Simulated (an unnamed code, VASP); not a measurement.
## Fe: VASP beside the unnamed code

The input INCAR:

```
SYSTEM = Fe
  PREC = Accurate
  ENCUT = 520
  EDIFF = 1E-7
  ISMEAR = -1
  SIGMA = 0.1
  LREAL = .False.
  LASPH = .True.
  NELM = 150
  ALGO = Normal
  ISIF = 2
  LWAVE = .False.
  LCHARG = .False.
  ISPIN = 2
  MAGMOM = 2.69 2.69
  LORBIT = 11
  LMAXMIX = 4
  GGA = PE
  NBANDS = 19
```

Contents of KPOINTS:

```
Automatic mesh
0
Gamma
  14 14 7
  0 0 0
```

File POSCAR:

```
Fe
1.0
    0.0000000000      1.7955000000      1.7955000000
    1.7955000000      0.0000000000      1.7955000000
    3.5910000000      3.5910000000      0.0000000000
Fe
2
Direct
    0.0000000000      0.0000000000      0.0000000000
    0.0000000000      0.0000000000      0.5000000000
```

Input for the unnamed code:

```yaml
crystal:
  lattice:
    - [0.0, 1.7955, 1.7955]
    - [1.7955, 0.0, 1.7955]
    - [3.591, 3.591, 0.0]
  atoms:
    - { symbol: Fe, position: [0.0, 0.0, 0.0] }
    - { symbol: Fe, position: [0.0, 0.0, 0.5] }
hamiltonian:
  xc: pbe
  pseudopotentials: { kind: paw }
basis:
  ecutwfc: 420
kpoints:
  mp_grid: { grid: [14, 14, 7] }
scf:
  occupations: { method: fermi_dirac, width: 0.1 }
  lower_state_search: "off"
output:
  forces: true
  stress: true
magnetization:
  spin_polarized: true
```

Alike in both runs: task single point; functional PBE; k mesh 14 × 14 × 7; occupations fermi-dirac, width 0.1 eV; collinear spin.

|  | VASP | unnamed code |
| --- | --- | --- |
| version | VASP 6.6.1 | unnamed code |
| potentials or method | VASP PAW PBE potentials, release 64 (Fe) | PAW, plane waves, scalar-relativistic |
| plane-wave cutoff (eV) | 520 | 420 |
| valence electrons in the cell | 16 | 32 |

The unnamed code gave:

- pressure (GPa): 4.3
- net moment per atom (μB): 2.41
- size of the moment on the site where the two differ most (μB): 2.44

Q: Estimate VASP's values.

A: Pressure (GPa): 4.7; net moment per atom (μB): 2.44; size of the moment on the site where the two differ most (μB): 2.43.

Site moments also hang on the region over which each program counts them. VASP's potentials hold 16 valence electrons a cell and the unnamed code's 32, so a difference there can come from the potentials and not from the codes. The unnamed code's warnings: no starting moments.
